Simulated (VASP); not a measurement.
Input of a VASP 6.6.1 run:

The input INCAR:

```
SYSTEM = LiZn3
ALGO     = Normal         ! electronic algorithm
EDIFF    = 1E-6           ! SCF threshold, eV
ENCUT    = 750            ! plane-wave cutoff, eV
GGA_COMPAT= .FALSE.      
ISIF     = 2              ! what is computed and relaxed
ISMEAR   = -1             ! smearing method
LASPH    = .TRUE.         ! aspherical terms in the spheres
LCHARG   = .TRUE.         ! write CHGCAR
LELF     = .TRUE.         ! ELF
LREAL    = .FALSE.        ! projectors in reciprocal space
LVHAR    = .TRUE.       
LWAVE    = .FALSE.        ! write WAVECAR
NBANDS   = 28             ! bands
NELM     = 120            ! most SCF steps
PREC     = Accurate       ! precision mode
SIGMA    = 0.05           ! smearing width, eV
```

KPOINTS

```
k-points
0
G
  7 7 7
  0 0 0
```

The input POSCAR:

```
LiZn3
1.0
    0.0000000000      3.0111110000      3.0111110000
    3.0111110000      0.0000000000      3.0111110000
    3.0111110000      3.0111110000      0.0000000000
Li Zn
1 3
Direct
    0.0000000000      0.0000000000      0.0000000000
    0.2500000000      0.2500000000      0.2500000000
    0.7500000000      0.7500000000      0.7500000000
    0.5000000000      0.5000000000      0.5000000000
```

Potentials or basis: VASP PAW LDA potentials, release 64 (Li_sv, Zn).

The run is started by

```bash
$ cat potpaw_LDA.64/Li_sv/POTCAR potpaw_LDA.64/Zn/POTCAR > POTCAR
$ mpirun -np 1 vasp_std > vasp.out
```

Estimate the pressure.

-3.9 GPa.

What does it give for the band gap on the k mesh?

Zero (an odd number of electrons rules out a gap without spin polarisation).

Caveat: the cell stands under tension.

Run time: the LDA single point behind this (4 atoms in its input) needed 59 s on one MPI rank of Intel Xeon 8481C. The host was shared, so the time is rough.
